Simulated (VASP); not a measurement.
# WS2 (Tungstenite) (P6_3/mmc) in VASP: further runs

Runs on WS2 (Tungstenite). Level: PBEsol. Tasks: single point, relaxation of cell and atoms.

Everything below comes from runs of VASP 6.6.1. Logs are shortened: lines on timing, memory, paths and dates and some standing lists are left out, and cuts for length are marked.

## (1) The cell of the first run

The structure is hexagonal, space group P6_3/mmc (No. 194). The conventional cell has a = 3.146 Å, b = 3.146 Å, c = 12.690 Å, α = 90.00°, β = 90.00°, γ = 120.00°. W (site symmetry -6m2) has 6 S at 2.40 Å and 6 W at 3.15 Å within 3.2 Å. Within 3.2 Å of S (site symmetry 3m) lie 3 W at 2.40 Å and 7 S at 3.14 to 3.15 Å.

## (2) Single point, PBEsol

File INCAR:

```
ALGO = Normal ; EDIFF = 1E-6
ENCUT = 520 ; GGA = PS
ISIF = 2 ; ISMEAR = 0
LASPH = True ; LCHARG = False
LREAL = False ; LWAVE = False
NBANDS = 35 ; NELM = 100
PREC = Accurate ; SIGMA = 0.02
```

File KPOINTS:

```
k-points
0
Gamma
  12 12 4
```

File POSCAR:

```
WS2
1.0
    3.1461515955      0.0000000000      0.0000000000
   -1.5730757978      2.7246472059      0.0000000000
    0.0000000000      0.0000000000     12.6895324321
W S
2 4
Direct
    0.3333333333      0.6666666667      0.2500000000
    0.6666666667      0.3333333333      0.7500000000
    0.3333333333      0.6666666667      0.6264720610
    0.6666666667      0.3333333333      0.1264720610
    0.3333333333      0.6666666667      0.8735279390
    0.6666666667      0.3333333333      0.3735279390
```

Potentials or basis: VASP PAW PBE potentials, release 64 (W_sv, S).

On the command line:

```
$ cat potpaw_PBE.64/W_sv/POTCAR potpaw_PBE.64/S/POTCAR > POTCAR
$ mpirun -np 1 vasp_std > vasp.out
```

OUTCAR:

```text
EDIFF = 1E-6
   ENCUT = 520
   GGA = PS
   ISIF = 2
   ISMEAR = 0
   LASPH = True
   LREAL = False
   NELM = 100
   PREC = Accurate

 ion  position               nearest neighbor table
   1  0.333  0.667  0.250-   4 2.40   6 2.40   4 2.40   6 2.40   4 2.40   6 2.40
   2  0.667  0.333  0.750-   3 2.40   5 2.40   3 2.40   5 2.40   3 2.40   5 2.40
   3  0.333  0.667  0.626-   2 2.40   2 2.40   2 2.40
   4  0.667  0.333  0.126-   1 2.40   1 2.40   1 2.40
   5  0.333  0.667  0.874-   2 2.40   2 2.40   2 2.40
   6  0.667  0.333  0.374-   1 2.40   1 2.40   1 2.40

  LATTYP: Found a hexagonal cell.
 ALAT       =     3.1461515955
 C/A-ratio  =     4.0333506021

  Lattice vectors:

 A1 = (   3.1461515955,   0.0000000000,   0.0000000000)
 A2 = (  -1.5730757978,   2.7246472059,   0.0000000000)
 A3 = (   0.0000000000,   0.0000000000,  12.6895324321)

Analysis of symmetry for initial positions (statically):
=====================================================================
 Subroutine PRICEL returns:
 Original cell was already a primitive cell.

 Routine SETGRP: Setting up the symmetry group for a
 hexagonal supercell.

 Subroutine GETGRP returns: Found 24 space group operations
 (whereof 12 operations were pure point group operations)
 out of a pool of 24 trial point group operations.

The static configuration has the point symmetry D_3d.
 The point group associated with its full space group is D_6h.

Analysis of symmetry for dynamics (positions and initial velocities):
=====================================================================
 Subroutine PRICEL returns:
 Original cell was already a primitive cell.

 Routine SETGRP: Setting up the symmetry group for a
 hexagonal supercell.

 Subroutine GETGRP returns: Found 24 space group operations
 (whereof 12 operations were pure point group operations)
 out of a pool of 24 trial point group operations.

The dynamic configuration has the point symmetry D_3d.
 The point group associated with its full space group is D_6h.

 Subroutine INISYM returns: Found 24 space group operations
 (whereof 12 operations are pure point group operations),
 and found     1 'primitive' translations

----------------------------------------------------------------------------------------

                                     Primitive cell

  volume of cell :     108.7766

  direct lattice vectors                    reciprocal lattice vectors
     3.146151596  0.000000000  0.000000000     0.317848638  0.183509997  0.000000000
    -1.573075798  2.724647206  0.000000000     0.000000000  0.367019994  0.000000000
     0.000000000  0.000000000 12.689532432     0.000000000  0.000000000  0.078805110

  length of vectors
     3.146151596  3.146151596 12.689532432     0.367019994  0.367019994  0.078805110

  position of ions in fractional coordinates (direct lattice)
     0.333333333  0.666666667  0.250000000
     0.666666667  0.333333333  0.750000000
     0.333333333  0.666666667  0.626472061
     0.666666667  0.333333333  0.126472061
     0.333333333  0.666666667  0.873527939
     0.666666667  0.333333333  0.373527939

  ion indices of the primitive-cell ions
   primitive index   ion index
                 1           1
                 2           2
                 3           3
                 4           4
                 5           5
                 6           6

----------------------------------------------------------------------------------------

 KPOINTS: k-points

Automatic generation of k-mesh.
 Grid dimensions read from file:
 generate k-points for:   12   12    4

 Generating k-lattice:

  Cartesian coordinates                     Fractional coordinates (reciprocal lattice)
     0.026487387  0.015292500  0.000000000     0.083333333  0.000000000  0.000000000
     0.000000000  0.030584999  0.000000000     0.000000000  0.083333333  0.000000000
     0.000000000  0.000000000  0.019701278     0.000000000  0.000000000  0.250000000

  Length of vectors
     0.030584999  0.030584999  0.019701278

  Shift w.r.t. Gamma in fractional coordinates (k-lattice)
     0.000000000  0.000000000  0.000000000

 Subroutine IBZKPT returns following result:
 ===========================================

 Found     57 irreducible k-points:

 Following reciprocal coordinates:
            Coordinates               Weight
  0.000000  0.000000  0.000000      1.000000
  0.083333  0.000000  0.000000      6.000000
  0.166667  0.000000  0.000000      6.000000
  0.250000  0.000000  0.000000      6.000000
  0.333333  0.000000  0.000000      6.000000
  0.416667  0.000000  0.000000      6.000000
[... 16 lines left out ...]
  0.250000  0.000000  0.250000     12.000000
  0.333333  0.000000  0.250000     12.000000
 [... further k-points ...]
   k-points           NKPTS =     57   k-points in BZ     NKDIM =     57   number of bands    NBANDS=     35
   number of dos      NEDOS =    301   number of ions     NIONS =      6
   total plane-waves  NPLWV =  55296
   dimension x,y,z NGX =    24 NGY =   24 NGZ =   96
   dimension x,y,z NGXF=    48 NGYF=   48 NGZF=  192
   ions per type =               2   4
   NGX,Y,Z   is equivalent  to a cutoff of  12.68, 12.68, 12.58 a.u.
   NGXF,Y,Z  is equivalent  to a cutoff of  25.36, 25.36, 25.15 a.u.
 SYSTEM =  unknown system
   PREC   = accura    normal or accurate (medium, high low for compatibility)
   ISTART =      0    job   : 0-new  1-cont  2-samecut
   ICHARG =      2    charge: 1-file 2-atom 10-const
   ISPIN  =      1    spin polarized calculation?
   LNONCOLLINEAR =      F non collinear calculations
   LSORBIT =      F    spin-orbit coupling
   LASPH  =      T    aspherical Exc in radial PAW
   ENCUT  =  520.0 eV  38.22 Ry    6.18 a.u.   5.85  5.85 23.59*2*pi/ulx,y,z
   NELM   =    100;   NELMIN=  2; NELMDL= -5     # of ELM steps
   EDIFF  = 0.1E-05   stopping-criterion for ELM
   LREAL  =      F    real-space projection
   EDIFFG = 0.1E-04   stopping-criterion for IOM
   NSW    =      0    number of steps for IOM
   IBRION =     -1    ionic relax: 0-MD 1-quasi-New 2-CG
   NFREE  =      0    steps in history (QN), initial steepest desc. (CG)
   ISIF   =      2    stress and relaxation
   ISYM   =      2    0-nonsym 1-usesym 2-fastsym
   POTIM  = 0.5000    time-step for ionic-motion
   TEBEG  =    0.0;   TEEND  =   0.0 temperature during run
   PSTRESS=    0.0 pullay stress
   NELECT =      52.0000    total number of electrons
   NUPDOWN=      -1.0000    fix difference up-down
   EMIN   =  10.00;   EMAX   =-10.00  energy-range for DOS
   EFERMI =   0.00;   METHOD = LEGACY
   ISMEAR =     0;   SIGMA  =   0.02  broadening in eV -4-tet -1-fermi 0-gaus
   EFERMI_NEDOS =   21; number of points for ismear=-14 and -15
   IALGO  =     38    algorithm
   IMIX   =      4    mixing-type and parameters
     AMIX     =   0.40;   BMIX     =  1.00
     AMIX_MAG =   1.60;   BMIX_MAG =  1.00
  volume/ion in A,a.u.               =      18.13       122.34
  Fermi-wavevector in a.u.,A,eV,Ry     =   1.280061  2.418965 22.293920  1.638557
  Thomas-Fermi vector in A             =   2.412511
   LORBIT       =      0    0 simple, 1 ext, 2 COOP (PROOUT), +10 PAW based schemes
   GGA     = PS    functional components
   LHFCALC =     F    Hartree Fock is set to
   AEXX    =    0.0000 exact exchange contribution
   IVDW    =     0    specifies the selected vdW correction
   LEPSILON=     F    determine dielectric tensor
   LRPA    =     F    only Hartree local field effects (RPA)
 non-spin polarized calculation
 Gauss-broadening in eV      SIGMA  =   0.02
  energy-cutoff  :      520.00
  volume of cell :      108.78
 maximum number of plane-waves:      2958
 NGX is ok and might be reduce to    24
   NGX = 11   NGY = 11   NGZ = 47

 number of electron      51.9999990 magnetization

 Free energy of the ion-electron system (eV)
  ---------------------------------------------------
  ext. energy  EPLUGINS =         0.00000000
  ---------------------------------------------------
  free energy    TOTEN  =       -50.55410511 eV

  energy without entropy =      -50.55410511  energy(sigma->0) =      -50.55410511

 E-fermi :   7.2022     XC(G=0): -10.9454

 val. band max:        6.9735490348   @ k =   0.0000   0.0000   0.0000
 cond. band min:       8.0860476105   @ k =   0.1667   0.1667   0.0000
 fundamental gap:      1.1124985757
 Fermi energy:         7.2022127444

 k-point     1 :       0.0000    0.0000    0.0000
  band No.  band energies     occupation
      1     -67.4494      2.00000
      2     -67.4493      2.00000
      3     -31.7274      2.00000
      4     -31.7274      2.00000
      5     -31.5333      2.00000
      6     -31.5333      2.00000
[... 27 lines left out ...]
     34       9.6731      0.00000
     35      11.8271      0.00000

 k-point     2 :       0.0833    0.0000    0.0000
  band No.  band energies     occupation
      1     -67.4480      2.00000
      2     -67.4479      2.00000
      3     -31.7226      2.00000
      4     -31.7226      2.00000
      5     -31.5595      2.00000
      6     -31.5595      2.00000
[... 27 lines left out ...]
     34       9.6801      0.00000
     35      12.3826      0.00000

 k-point     3 :       0.1667    0.0000    0.0000
  band No.  band energies     occupation
      1     -67.4443      2.00000
      2     -67.4443      2.00000
      3     -31.7097      2.00000
      4     -31.7097      2.00000
      5     -31.6303      2.00000
      6     -31.6303      2.00000
[... 27 lines left out ...]
     34      10.2178      0.00000
     35      13.4376      0.00000
[... 723 lines left out ...]
 k-point    23 :       0.2500    0.0000    0.2500
  band No.  band energies     occupation
      1     -67.4393      2.00000
      2     -67.4393      2.00000
      3     -31.7256      2.00000
      4     -31.7256      2.00000
      5     -31.6920      2.00000
      6     -31.6920      2.00000
[... 27 lines left out ...]
     34      10.7538      0.00000
     35      13.7764      0.00000

 k-point    24 :       0.3333    0.0000    0.2500
  band No.  band energies     occupation
      1     -67.4343      2.00000
      2     -67.4343      2.00000
      3     -31.8194      2.00000
      4     -31.8194      2.00000
      5     -31.6742      2.00000
      6     -31.6742      2.00000
[... 27 lines left out ...]
     34      11.1506      0.00000
     35      12.9399      0.00000

 [... further k-points ...]

------------------------ aborting loop because EDIFF is reached ----------------------------------------

  FORCE on cell =-STRESS in cart. coord.  units (eV):
  Direction    XX          YY          ZZ          XY          YZ          ZX
  --------------------------------------------------------------------------------------
  -------------------------------------------------------------------------------------
  Total        0.0777692      0.0777692      0.1149128     -0.0000000      0.0000000      0.0000000
  in kB        1.1454679      1.1454679      1.6925576     -0.0000000      0.0000000      0.0000000
  external PRESSURE =       1.3278311 kB  Pullay stress =       0.0000000 kB

 VOLUME and BASIS-vectors are now :
 -----------------------------------------------------------------------------
  energy-cutoff  :      520.00
  volume of cell :      108.78
      direct lattice vectors                 reciprocal lattice vectors
     3.146151596  0.000000000  0.000000000     0.317848638  0.183509997  0.000000000
    -1.573075798  2.724647206  0.000000000     0.000000000  0.367019994  0.000000000
     0.000000000  0.000000000 12.689532432     0.000000000  0.000000000  0.078805110

 POSITION                                       TOTAL-FORCE (eV/Angst)
 -----------------------------------------------------------------------------------
     -0.00000      1.81643      3.17238        -0.000000      0.000000     -0.000000
      1.57308      0.90822      9.51715         0.000000     -0.000000     -0.000000
     -0.00000      1.81643      7.94964        -0.000000      0.000000     -0.021707
      1.57308      0.90822      1.60487        -0.000000     -0.000000     -0.021707
     -0.00000      1.81643     11.08466         0.000000     -0.000000      0.021707
      1.57308      0.90822      4.73989         0.000000     -0.000000      0.021707
 -----------------------------------------------------------------------------------
    total drift:                                0.000000     -0.000000      0.000000

  FREE ENERGIE OF THE ION-ELECTRON SYSTEM (eV)
  ---------------------------------------------------
  free  energy   TOTEN  =       -50.5541051119 eV

  energy  without entropy=      -50.5541051119  energy(sigma->0) =      -50.55410511
```

Run time: 1.7 min. Hardware: 1 thread of Intel Xeon Platinum 8488C (Sapphire Rapids), shared host; peak memory 0.33 GiB.

What came out:

* Free energy: -50.5541 eV
* Pressure: 0.1 GPa
* Largest force: 0.022 eV/Å
* Band gap on the k mesh: 1.11 eV, indirect (least direct gap 1.87 eV)

Forces in eV/Å, atoms in the order of the input:
```
W    0.000  0.000  0.000
W    0.000  0.000  0.000
S    0.000  0.000 -0.022
S    0.000  0.000 -0.022
S    0.000  0.000  0.022
S    0.000  0.000  0.022
```

Caveat: the PAW data sets were made with another functional, which shifts forces and pressure a little; spin-orbit coupling is left out, which moves the levels of the heavy elements; this functional lacks dispersion, which binds the layers, so the pressure and a relaxed spacing across them are unreliable.

(Part 1 of 2 ends here.)
